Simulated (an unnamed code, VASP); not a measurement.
**One calculation of HfN, two programs**

The input POSCAR:

```
HfN
1.0
    0.0000000000      2.4548220000      2.4548220000
    2.4548220000      0.0000000000      2.4548220000
    2.4548220000      2.4548220000      0.0000000000
Hf N
1 1
Direct
    0.0000000000      0.0000000000      0.0000000000
    0.2500000000      0.2500000000      0.2500000000
```

The input INCAR.step1:

```
PREC = Accurate
ENCUT = 520
EDIFF = 1E-5
ISMEAR = -1
SIGMA = 0.05
LREAL = False
LASPH = True
NELM = 60
ALGO = Normal
ISIF = 2
LWAVE = True
LCHARG = False
NBANDS = 14
GGA = PE
```

File INCAR.step2:

```
PREC = Accurate
ENCUT = 520
EDIFF = 1E-7
ISMEAR = -1
SIGMA = 0.05
LREAL = False
LASPH = True
NELM = 60
ALGO = Normal
ISIF = 2
LWAVE = False
LCHARG = False
GGA = PE
LHFCALC = True
AEXX = 0.25
HFSCREEN = 0.3
PRECFOCK = Normal
NBANDS = 14
ISTART = 1
```

The input KPOINTS:

```
regular mesh
0
Gamma
  5 5 5
```

File input:

```
crystal:
  lattice:
    - [0.0, 2.454822, 2.454822]
    - [2.454822, 0.0, 2.454822]
    - [2.454822, 2.454822, 0.0]
  atoms:
    - { symbol: Hf, position: [0.0, 0.0, 0.0] }
    - { symbol: "N", position: [0.25, 0.25, 0.25] }
hamiltonian:
  xc: { exchange: pbe, correlation: pbe, exx: { coeff: 0.25, omega: 0.3 } }
  pseudopotentials: { kind: paw }
kpoints:
  mp_grid: { grid: [5, 5, 5] }
  band_path:
    path:
      - [[0.0, 0.0, 0.0], [0.5, 0.0, 0.5], [0.5, 0.25, 0.75], [0.375, 0.375, 0.75], [0.0, 0.0, 0.0], [0.5, 0.5, 0.5], [0.625, 0.25, 0.625], [0.5, 0.25, 0.75], [0.5, 0.5, 0.5], [0.375, 0.375, 0.75]]
      - [[0.625, 0.25, 0.625], [0.5, 0.0, 0.5]]
    npoints: 4
scf:
  occupations: { method: fermi_dirac, width: 0.05 }
  n_extra_bands: 6
output:
  forces: true
  stress: true
  eigenvalues: true
  fatbands: false
```

Alike in both runs: functional PBE-based screened hybrid with a share of 0.25 of exact exchange and HFSCREEN = 0.3; k mesh 5 × 5 × 5; occupations fermi-dirac, width 0.05 eV; no spin polarisation.

```csv
,VASP,unnamed code
version,VASP 6.6.1,unnamed code
potentials or method,"VASP PAW PBE potentials, release 64 (Hf_pv, N)",unnamed-code PAW
plane-wave cutoff (eV),520,420
valence electrons in the cell,15,31
task,single point,band structure
```

The unnamed code gave:

* gap on the k mesh at the Fermi level (eV): none
* pressure (GPa): -1.3

Q: Estimate VASP's values.

A: gap on the k mesh at the Fermi level (eV): none; pressure (GPa): -3.8.

VASP's potentials were made for PBE, not for PBE-based screened hybrid. A gap of «none» marks a metal or a gap that the smearing closes. With one functional, cell and mesh, what is left measures potentials, basis and numerics. VASP's potentials hold 15 valence electrons a cell and the unnamed code's 31, so a difference there can come from the potentials and not from the codes.

The k mesh is coarse, so the values compare programs but aren't converged. Spin-orbit coupling is off throughout.

Run times:

|  | VASP | unnamed code |
| --- | --- | --- |
| wall time | not given | 41 s |
| run on | 1 core | 2 threads |
| processor | Intel Xeon Platinum 8259CL (Skylake/Cascade Lake) | AMD EPYC 7R13 (Zen 3) |
| GPUs | none | 1 NVIDIA H100 GPU |
| launch command | `mpirun -np 1 vasp_std > vasp.out` | not recorded |

Each run was timed once on a host shared with other jobs, which can slow it. A run may also have computed things that aren't shown. The unnamed code was a development build.
